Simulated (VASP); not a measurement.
Wanted: the native input for a VASP 6.6.1 run.

```yaml
Task: single point
Functional: PBE
Potentials_or_basis: VASP PAW PBE potentials, release 64 (Ac, O, Se)
Cutoff: 520 eV
k_mesh: 6 × 6 × 4
Occupations: gaussian, width 0.05 eV
Spin: no spin polarisation
Dipole_correction: no
Further_INCAR_settings: ALGO = Normal; EDIFF = 1e-06; NBANDS = 28
```

The structure of Ac2SeO2 lies in POSCAR:

```
Ac2SeO2
1.0
    4.2521785918      0.0000000000      0.0000000000
   -2.1260892959      3.6824946819      0.0000000000
    0.0000000000      0.0000000000      7.4320025219
Ac O Se
2 2 1
Direct
    0.3333333333      0.6666666667      0.2867731192
    0.6666666667      0.3333333333      0.7132268808
    0.3333333333      0.6666666667      0.6233994033
    0.6666666667      0.3333333333      0.3766005967
    0.0000000000      0.0000000000      0.0000000000
```

One way to write it, as run:

INCAR

```
SYSTEM = Ac2SeO2
PREC = Accurate
ENCUT = 520
EDIFF = 1E-6
ISMEAR = 0
SIGMA = 0.05
LREAL = .FALSE.
LASPH = .TRUE.
NELM = 100
ALGO = Normal
ISIF = 2
LWAVE = .FALSE.
LCHARG = .FALSE.
GGA = PE
NBANDS = 28
```

KPOINTS

```
Automatic mesh
0
G
  6 6 4
  0 0 0
```

Potentials or basis: VASP PAW PBE potentials, release 64 (Ac, O, Se).

Command:

```bash
$ cat potpaw_PBE.64/Ac/POTCAR potpaw_PBE.64/O/POTCAR potpaw_PBE.64/Se/POTCAR > POTCAR
$ mpirun -np 1 vasp_std > vasp.out
```

It gave:

The pressure is 0.0 GPa and the largest force is 0.012 eV/Å. The band gap on the k mesh is 2.37 eV (least direct gap 2.47 eV).

Caveat: spin-orbit coupling is left out, which moves the levels of the heavy elements.

Wall time 84 s on 1 thread of Intel(R) Xeon(R) Platinum 8124M CPU @ 3.00GHz (Skylake/Cascade Lake) (shared host), peak memory 0.29 GiB.
